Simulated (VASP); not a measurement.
# Ge (I4/mmm) in VASP: elastic constants with LDA

Aim: the elastic constants of Ge with LDA.

Everything below comes from runs of VASP 6.6.1. Logs are shortened: lines on timing, memory, paths and dates and some standing lists are left out, and cuts for length are marked.

## (1) The cell of the first run

Symmetry: I4/mmm, No. 139, tetragonal system. The conventional cell has a = 3.217 Å, b = 3.217 Å, c = 3.746 Å, α = 90.00°, β = 90.00°, γ = 90.00°. Ge (site symmetry 4/mmm) has 14 Ge at 2.95 to 3.75 Å within 3.9 Å.

## (2) Elastic constants, LDA

INCAR reads:

```
SYSTEM = Ge
PREC = Accurate
ENCUT = 600
EDIFF = 1E-8
ISMEAR = -1
SIGMA = 0.05
LREAL = .False.
LASPH = .True.
NELM = 100
ALGO = Normal
ISIF = 3
LWAVE = .False.
LCHARG = .False.
IBRION = 6
NFREE = 2
POTIM = 0.015
NSW = 1
```

KPOINTS reads:

```
regular mesh
0
Gamma
  9 9 9
  0 0 0
```

POSCAR reads:

```
Ge
1.0
   -1.6084200000      1.6084200000      1.8731800000
    1.6084200000     -1.6084200000      1.8731800000
    1.6084200000      1.6084200000     -1.8731800000
Ge
1
Direct
    0.5000000000      0.5000000000      0.0000000000
```

Potentials or basis: VASP PAW LDA potentials, release 64 (Ge_d).

Launch:

```console
cat potpaw_LDA.64/Ge_d/POTCAR > POTCAR
mpirun -np 1 vasp_std > vasp.out
```

OUTCAR:

```text
SYSTEM = Ge
   PREC = Accurate
   ENCUT = 600
   EDIFF = 1E-8
   ISMEAR = -1
   LREAL = .False.
   LASPH = .True.
   NELM = 100
   ISIF = 3
   IBRION = 6
   NFREE = 2
   POTIM = 0.015
   NSW = 1

 ion  position               nearest neighbor table
   1  0.500  0.500  0.000-

  LATTYP: Found a body centered tetragonal cell.
 ALAT       =     3.2168400000
 C/A-ratio  =     1.1646087465

  Lattice vectors:

 A1 = (  -1.6084200000,   1.6084200000,   1.8731800000)
 A2 = (   1.6084200000,  -1.6084200000,   1.8731800000)
 A3 = (   1.6084200000,   1.6084200000,  -1.8731800000)

Analysis of symmetry for initial positions (statically):
=====================================================================
 Subroutine PRICEL returns:
 Original cell was already a primitive cell.

 Routine SETGRP: Setting up the symmetry group for a
 body centered tetragonal supercell.

 Subroutine GETGRP returns: Found 16 space group operations
 (whereof 16 operations were pure point group operations)
 out of a pool of 16 trial point group operations.

The static configuration has the point symmetry D_4h.

Analysis of symmetry for dynamics (positions and initial velocities):
=====================================================================
 Subroutine PRICEL returns:
 Original cell was already a primitive cell.

 Routine SETGRP: Setting up the symmetry group for a
 body centered tetragonal supercell.

 Subroutine GETGRP returns: Found 16 space group operations
 (whereof 16 operations were pure point group operations)
 out of a pool of 16 trial point group operations.

The dynamic configuration has the point symmetry D_4h.

 Subroutine INISYM returns: Found 16 space group operations
 (whereof 16 operations are pure point group operations),
 and found     1 'primitive' translations

----------------------------------------------------------------------------------------

                                     Primitive cell

  volume of cell :      19.3838

  direct lattice vectors                    reciprocal lattice vectors
    -1.608420000  1.608420000  1.873180000     0.000000000  0.310864078  0.266925763
     1.608420000 -1.608420000  1.873180000     0.310864078  0.000000000  0.266925763
     1.608420000  1.608420000 -1.873180000     0.310864078  0.310864078  0.000000000

  length of vectors
     2.946664743  2.946664743  2.946664743     0.409738743  0.409738743  0.439628195

  position of ions in fractional coordinates (direct lattice)
     0.500000000  0.500000000  0.000000000

  ion indices of the primitive-cell ions
   primitive index   ion index
                 1           1

----------------------------------------------------------------------------------------

 KPOINTS: regular mesh

Automatic generation of k-mesh.
 Grid dimensions read from file:
 generate k-points for:    9    9    9

 Generating k-lattice:

  Cartesian coordinates                     Fractional coordinates (reciprocal lattice)
     0.000000000  0.034540453  0.029658418     0.111111111  0.000000000  0.000000000
     0.034540453  0.000000000  0.029658418     0.000000000  0.111111111  0.000000000
     0.034540453  0.034540453  0.000000000     0.000000000  0.000000000  0.111111111

  Length of vectors
[... 93 lines left out ...]
--------------------------------------- Ionic step        1  -------------------------------------------

 number of electron      13.9999999 magnetization

 Free energy of the ion-electron system (eV)
  ---------------------------------------------------
  ext. energy  EPLUGINS =         0.00000000
  ---------------------------------------------------
  free energy    TOTEN  =        -4.85621061 eV

  energy without entropy =       -4.84923517  energy(sigma->0) =       -4.85272289

------------------------ aborting loop because EDIFF is reached ----------------------------------------

  FORCE on cell =-STRESS in cart. coord.  units (eV):
  Direction    XX          YY          ZZ          XY          YZ          ZX
  --------------------------------------------------------------------------------------
  -------------------------------------------------------------------------------------
  Total       -0.5050671     -0.5050671     -0.8370947      0.0000000     -0.0000000      0.0000000
  in kB      -41.7466127    -41.7466127    -69.1905460      0.0000000     -0.0000000      0.0000000
  external PRESSURE =     -50.8945904 kB  Pullay stress =       0.0000000 kB
[... 86 lines left out ...]
  FREE ENERGIE OF THE ION-ELECTRON SYSTEM (eV)
  ---------------------------------------------------
  free  energy   TOTEN  =        -4.8647963969 eV

  energy  without entropy=       -4.8583320262  energy(sigma->0) =       -4.86156421

[... ionic steps 4 to 14 ...]

--------------------------------------- Ionic step       15  -------------------------------------------

 number of electron      14.0000001 magnetization

------------------------ aborting loop because EDIFF is reached ----------------------------------------
[... 65 lines left out ...]
--------------------------------------- Ionic step       17  -------------------------------------------

 number of electron      13.9999999 magnetization

 Free energy of the ion-electron system (eV)
  ---------------------------------------------------
  ext. energy  EPLUGINS =         0.00000000
  ---------------------------------------------------
  free energy    TOTEN  =        -4.85620907 eV

  energy without entropy =       -4.84923360  energy(sigma->0) =       -4.85272133

 E-fermi :   6.2468     XC(G=0): -11.4413

 val. band max:        6.2119984071   @ k =  -0.3333  -0.4444   0.2222
 cond. band min:       6.3002459648   @ k =  -0.3333   0.3333   0.2222
 fundamental gap:      0.0882475577
 Fermi energy:         6.2468001685

 k-point     1 :       0.0000    0.0000    0.0000
  band No.  band energies     occupation
      1     -18.6010      2.00000
      2     -18.6010      2.00000
      3     -18.5807      2.00000
      4     -18.5472      2.00000
      5     -18.5118      2.00000
      6      -6.7213      2.00000
      7      14.6916      0.00000
      8      14.9772      0.00000
      9      14.9772      0.00000
     10      20.2122      0.00000
     11      20.2122      0.00000
[... 309 lines left out ...]
 k-point    24 :       0.4444    0.4444   -0.0000
  band No.  band energies     occupation
      1     -18.6312      2.00000
      2     -18.5971      2.00000
      3     -18.5195      2.00000
      4     -18.5082      2.00000
      5     -18.4744      2.00000
      6      -0.3379      2.00000
      7       1.7168      2.00000
      8       7.7853      0.00000
      9      10.3184      0.00000
     10      14.4624      0.00000
     11      16.7384      0.00000

 [... further k-points ...]
[... 5 lines left out ...]
  --------------------------------------------------------------------------------------
  -------------------------------------------------------------------------------------
  Total       -0.4992135     -0.4992135     -0.8313779      0.0000000      0.0000000      0.0000000
  in kB      -41.2627820    -41.2627820    -68.7180193      0.0000000      0.0000000      0.0000000
  external PRESSURE =     -50.4145278 kB  Pullay stress =       0.0000000 kB
[... 16 lines left out ...]
  FREE ENERGIE OF THE ION-ELECTRON SYSTEM (eV)
  ---------------------------------------------------
  free  energy   TOTEN  =        -4.8562090670 eV

  energy  without entropy=       -4.8492335994  energy(sigma->0) =       -4.85272133

 INTERNAL STRAIN TENSORS FROM STRAINED CELLS
 ============================================

 INTERNAL STRAIN TENSOR FOR ION    1 for displacements in x,y,z  (eV/Angst):
          X           Y           Z          XY          YZ          ZX
  --------------------------------------------------------------------------------
  x     0.00000    -0.00000     0.00000     0.00000     0.00000     0.00000
  y     0.00000     0.00000     0.00000     0.00000     0.00000     0.00000
  z     0.00000     0.00000     0.00000     0.00000     0.00000     0.00000

 INTERNAL STRAIN TENSORS FROM DISPLACED ATOMS
 ============================================

 INTERNAL STRAIN TENSOR FOR ION    1 for displacements in x,y,z  (eV/Angst):
          X           Y           Z          XY          YZ          ZX
  --------------------------------------------------------------------------------
  x     0.00000     0.00000     0.00000     0.00000     0.00000     0.00000
  y     0.00000     0.00000     0.00000     0.00000     0.00000     0.00000
  z     0.00000     0.00000     0.00000     0.00000     0.00000     0.00000

 Eigenvectors and eigenvalues of the dynamical matrix
 ----------------------------------------------------

   1 f  =    0.000000 THz     0.000000 2PiTHz    0.000000 cm-1     0.000000 meV
             X         Y         Z           dx          dy          dz
      0.000000  0.000000  1.873180     1.000000    0.000000    0.000000

   2 f  =    0.000000 THz     0.000000 2PiTHz    0.000000 cm-1     0.000000 meV
             X         Y         Z           dx          dy          dz
      0.000000  0.000000  1.873180     0.000000    1.000000    0.000000

   3 f/i=    0.000000 THz     0.000000 2PiTHz    0.000000 cm-1     0.000000 meV
             X         Y         Z           dx          dy          dz
      0.000000  0.000000  1.873180     0.000000    0.000000    1.000000

--------------------------------------------------------------------------------------------------------

 ELASTIC MODULI CONTR FROM IONIC RELAXATION (kBar)
 Direction    XX          YY          ZZ          XY          YZ          ZX
 --------------------------------------------------------------------------------
 XX           0.0000      0.0000      0.0000      0.0000      0.0000      0.0000
 YY           0.0000      0.0000      0.0000      0.0000      0.0000      0.0000
 ZZ           0.0000      0.0000      0.0000      0.0000      0.0000      0.0000
 XY           0.0000      0.0000      0.0000      0.0000      0.0000      0.0000
 YZ           0.0000      0.0000      0.0000      0.0000      0.0000      0.0000
 ZX           0.0000      0.0000      0.0000      0.0000      0.0000      0.0000
 --------------------------------------------------------------------------------

 TOTAL ELASTIC MODULI (kBar)
 Direction    XX          YY          ZZ          XY          YZ          ZX
 --------------------------------------------------------------------------------
 XX        -325.5670   1522.1250    761.4757      0.0000      0.0000      0.0000
 YY        1522.1250   -325.5670    761.4757      0.0000     -0.0000      0.0000
 ZZ         761.4757    761.4757   -417.2805      0.0000     -0.0000      0.0000
 XY           0.0000      0.0000      0.0000   -392.8956      0.0000      0.0000
 YZ           0.0000     -0.0000     -0.0000      0.0000   -184.7461      0.0000
 ZX           0.0000      0.0000      0.0000      0.0000      0.0000   -184.7461
 --------------------------------------------------------------------------------
```

Wall time 2.2 min (1 thread of Intel Xeon Platinum 8488C (Sapphire Rapids), shared host); peak memory 0.22 GiB.

Results:

```
Voigt bulk modulus : 51 GPa
```

Elastic tensor in Voigt notation (GPa, in the Cartesian axes of the cell as first typed):
```
-37 148  71   0   0   0
148 -37  71   0   0   0
 71  71 -49   0   0   0
  0   0   0 -18   0   0
  0   0   0   0 -18   0
  0   0   0   0   0 -39
```

Clamped-ion elastic tensor (GPa):
```
-37 148  71   0   0   0
148 -37  71   0   0   0
 71  71 -49   0   0   0
  0   0   0 -18   0   0
  0   0   0   0 -18   0
  0   0   0   0   0 -39
```

Pressure term: the pressures along x, y and z are −4.2, −4.2 and −6.9 GPa, from the first "in kB" line of OUTCAR. With IBRION = 6, VASP's tables follow a convention in which the nine constants of the upper-left block (C11, C12, …, C33) lack the cell's pressure, while stability, moduli and sound speeds follow from the slopes of stress against strain, which include it. So each of those nine had the mean of the pressures along its two axes added, and the others, such as C44, are unchanged. For a stress that isn't hydrostatic this is approximate, and the constants may still be off by about 2.7 GPa. That makes C11 −37 GPa in place of −33, and the Voigt bulk modulus 51 GPa in place of 56. The table in the OUTCAR excerpt is as VASP printed it.

Caveat: the cell is under stress, which shifts elastic constants; the elastic tensor has a negative eigenvalue, so either the cell is unstable as it stands or the mesh is too thin.
